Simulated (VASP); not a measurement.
## SmO3: relaxation of cell and atoms with PBE

The system is SmO3.

```xyz
4
Lattice="4.1269 0.0000 0.0000 -2.0635 3.5740 0.0000 0.0000 0.0000 3.1564" Properties=species:S:1:pos:R:3 pbc="T T T"
Sm    0.0000    0.0000    0.0000
O     2.0635    0.0000    1.5782
O    -1.0317    1.7870    1.5782
O     1.0317    1.7870    1.5782
```

The cell was generated, and may not be a known phase.

```
Program                : VASP 6.6.1
Task                   : relaxation of cell and atoms
Functional             : PBE
Potentials or basis    : VASP PAW PBE potentials, release 64 (Sm, O)
Cutoff                 : 800 eV
k mesh                 : 6 × 6 × 6
Occupations            : gaussian, width 0.1 eV
Spin                   : no spin polarisation
Dipole correction      : no
Second try             : crashed
Further INCAR settings : ALGO = All; EDIFF = 1e-07; IBRION = 2; EDIFFG = -0.04; NSW = 90; ISIF = 3
```

```json
{"Relaxed volume": "11.23 Å³/atom", "Relaxed cell": "a = 4.112 Å, b = 4.112 Å, c = 3.067 Å, α = 90.00°, β = 90.00°, γ = 120.00°", "Space group after relaxing (to 0.1 Å)": "P6/mmm (No. 191)", "Energy gained by relaxing": "8.1 meV/atom", "Ionic steps": "5", "Pressure after relaxing": "0.0 GPa", "Band gap on the k mesh": "zero (bands 17 and 18 overlap by 0.15 eV)"}
```

Step by step:
```tsv
step	energy change (eV)	largest force (eV/Å)	pressure (GPa)	volume (Å³)
1	0.0000	0.0000	-3.74	46.56
2	-0.0304	0.0000	0.89	44.74
3	-0.0305	0.0000	0.78	44.78
4	-0.0323	0.0000	-0.30	44.96
5	-0.0326	0.0000	-0.01	44.91
```

Final structure:
```
Sm O
1.0
     4.11237    0.00000    0.00000
    -2.05618    3.56141    0.00000
     0.00000    0.00000    3.06664
Sm O
1 3
Cartesian
  0.0000 0.0000 0.0000
  2.0562 0.0000 1.5333
  -1.0281 1.7807 1.5333
  1.0281 1.7807 1.5333
```

Levels at points of the mesh, in eV from the Fermi level:
```tsv
k point	band 14	band 15	band 16	band 17	band 18	band 19	band 20	band 21
(0.00, 0.00, 0.00)	-0.31	-0.02	0.08	0.08	0.31	0.35	0.35	0.51
(0.50, 0.00, 0.00)	-2.17	-1.58	-0.15	-0.09	0.01	0.03	0.11	0.32
(0.00, 0.00, 0.50)	-0.21	-0.13	-0.09	-0.09	0.20	0.20	0.22	0.50
(0.50, 0.00, 0.50)	-2.34	-1.94	-0.19	-0.05	0.03	0.18	0.20	0.31
```

Wall time 11 min on 4 MPI ranks on AMD EPYC 7R43 64-Core Processor (Zen 3), with other jobs on the host, peak memory 0.26 GiB a rank.

Caveat: spin-orbit coupling is left out, which moves the levels of the heavy elements; the run has no spin polarisation; semilocal functionals describe open f shells poorly, which spoils levels, moments and volumes. With open d or f shells a metallic result of PBE can be an artefact of self-interaction; +U or a hybrid may open a gap.
